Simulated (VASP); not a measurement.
Crystal: CO2.

```
CELL_PARAMETERS angstrom
4.42669 0.00000 0.00000
0.00000 4.42669 0.00000
0.00000 0.00000 4.80898
ATOMIC_POSITIONS crystal
C 0.50000 0.50000 0.50000
C 0.00000 0.00000 0.00000
O 0.31325 0.68675 0.50000
O 0.68675 0.31325 0.50000
O 0.18675 0.18675 0.00000
O 0.81325 0.81325 0.00000
```

```yaml
Program: VASP 6.6.1
Task: relaxation of cell and atoms
Functional: r2SCAN
Dispersion: rVV10
Potentials_or_basis: VASP PAW PBE potentials, release 64 (C, O)
Cutoff: 660 eV
k_mesh: 6 × 6 × 6
Occupations: fermi-dirac, width 0.02 eV
Spin: no spin polarisation
```

At the start: pressure -1.7 GPa; volume 15.71 Å³/atom.

How do energy, volume and symmetry change on relaxing?

Over 25 steps the energy falls by 15.1 meV/atom and the volume is 13.11 Å³/atom (-16.5 %); space group P4_2/mnm (No. 136, to 0.1 Å) before and after.

The path:
```csv
step,energy change (eV),largest force (eV/Å),pressure (GPa),volume (Å³)
1,0.0000,0.1111,-1.72,94.23
2,0.0253,1.6155,2.93,91.95
3,-0.0037,0.3244,-0.56,93.63
4,-0.0153,0.3090,-0.55,92.33
5,-0.0464,0.2765,-0.40,88.49
6,-0.0843,0.2669,0.40,81.13
7,-0.0860,0.2662,1.01,77.95
8,0.0460,2.5275,-7.91,78.52
9,-0.0873,0.0066,0.15,78.00
10,-0.0873,0.0017,0.17,77.99
11,-0.0877,0.0019,0.13,78.18
12,-0.0886,0.0010,0.01,78.74
13,-0.0888,0.0013,-0.22,79.86
14,-0.0889,0.0001,-0.14,79.44
15,-0.0877,0.3062,0.82,79.31
16,-0.0890,0.0447,0.01,79.42
17,-0.0891,0.0422,0.00,79.38
18,-0.0895,0.0345,-0.01,79.28
19,-0.0902,0.0214,-0.03,79.06
20,-0.0907,0.0035,-0.03,78.62
21,-0.0907,0.0055,-0.02,78.67
22,-0.0907,0.0064,-0.03,78.68
23,-0.0906,0.0463,-0.18,78.65
24,-0.0907,0.0061,-0.07,78.68
25,-0.0907,0.0041,-0.05,78.65
```

Final structure:
```
C O
1.0
     4.14606    0.00000    0.00000
     0.00000    4.14606    0.00000
     0.00000    0.00000    4.57538
C O
2 4
Direct
  0.50000 0.50000 0.50000
  0.00000 0.00000 0.00000
  0.30096 0.69904 0.50000
  0.69904 0.30096 0.50000
  0.19904 0.19904 0.00000
  0.80096 0.80096 0.00000
```

Caveat: the volume moved by over 15 % at a fixed basis, so the end points are rough; the PAW data sets were made with another functional, which shifts forces and pressure a little.

Time and hardware: the VASP run behind this (6 atoms in its input) took 73 min (wall time) on one MPI rank of Intel Xeon 6975P-C (Granite Rapids). Command: `mpirun -np 1 vasp_std > vasp.out`. The host was shared with other jobs, which can slow a run.
